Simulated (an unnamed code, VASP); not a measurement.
# InSb in VASP and in the unnamed code

```xyz
2
Lattice="3.0083 0.0000 0.0000 0.0000 3.0083 0.0000 0.0000 0.0000 6.0325" Properties=species:S:1:pos:R:3 pbc="T T T"
In    0.0000    0.0000    0.0000
Sb    0.0000    0.0000    3.0163
```

Alike in both runs: task single point; functional LDA; k mesh 14 × 14 × 8; occupations gaussian, width 0.15 eV; no spin polarisation.

|  | VASP | unnamed code |
| --- | --- | --- |
| version | VASP 6.6.1 | unnamed code |
| potentials or method | VASP PAW LDA potentials, release 64 (In_d, Sb), cutoff 520 eV | scalar-relativistic, plane waves, PAW |
| valence electrons in the cell | 18 | 28 |

The unnamed code gave:

```
gap on the k mesh at the Fermi level (eV) : none
pressure (GPa)                            : 0.0
```

Question: Estimate VASP's values.

Answer: gap on the k mesh at the Fermi level (eV): none; pressure (GPa): 0.1.

LDA's correlation is that of Perdew and Zunger in VASP and of Perdew and Wang (1992) in the unnamed code. A gap of «none» marks a metal or a gap that the smearing closes. VASP's potentials hold 18 valence electrons a cell and the unnamed code's 28, so a difference there can come from the potentials and not from the codes.

Spin-orbit coupling is off throughout.

Time and hardware:

- unnamed code: 13 s of wall time on 1 thread of an Arm Neoverse V1, started by `dft run input.yaml --threads 1 --pin off --max-ram 2048MiB --backend cpu --events-out ev --progress --plain --runs-dir out`.

Each time is that of a single run on a shared host, so it is rough. A time includes anything else that the run computed. The unnamed code was a development build. These times show the scale of the cost.
